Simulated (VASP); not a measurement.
Here is a VASP 6.6.1 calculation.

File INCAR:

```
PREC = Accurate ; ENCUT = 400
EDIFF = 1E-6 ; ISMEAR = 0
SIGMA = 0.1 ; LREAL = F
LASPH = T ; NELM = 120
ALGO = Normal ; ISIF = 2
LWAVE = F ; LCHARG = F
LDIPOL = T ; IDIPOL = 3
DIPOL = 0.5 0.5 0.346 ; GGA = PE
NBANDS = 26 ; GGA_COMPAT = F
NELMDL = -8
```

Contents of KPOINTS:

```
regular mesh
0
Gamma
  9 9 1
```

The input POSCAR:

```
Ti3H
1.0
    2.9075446922      0.0000000000      0.0000000000
    0.0000000000      2.9075446922      0.0000000000
    0.0000000000      0.0000000000     19.3059825228
Ti H
3 1
Direct
    0.5000000000      0.5000000000      0.2071896623
    0.0000000000      0.0000000000      0.3057583538
    0.5000000000      0.5000000000      0.4043297208
    0.5000000000      1.0000000000      0.4681804889
```

Potentials or basis: VASP PAW PBE potentials, release 64 (Ti_sv, H).

Run with:

```bash
$ cat potpaw_PBE.64/Ti_sv/POTCAR potpaw_PBE.64/H/POTCAR > POTCAR
$ mpirun -np 1 vasp_std > vasp.out
```

Problem. Estimate the largest force.

Solution. 0.806 eV/Å.

Problem. Predict the band gap on the k mesh.

Solution. Zero (an odd number of electrons rules out a gap without spin polarisation).

Forces in eV/Å, atoms in the order of the input:
```
Ti   0.000  0.000  0.000
Ti   0.000  0.000 -0.799
Ti   0.000  0.000  0.806
H    0.000  0.000 -0.007
```

Time and hardware: the PBE single point behind this (4 atoms in its input) took 3.5 min on one MPI rank of Intel Xeon (Emerald Rapids). The host was shared with other jobs, which can slow a run.
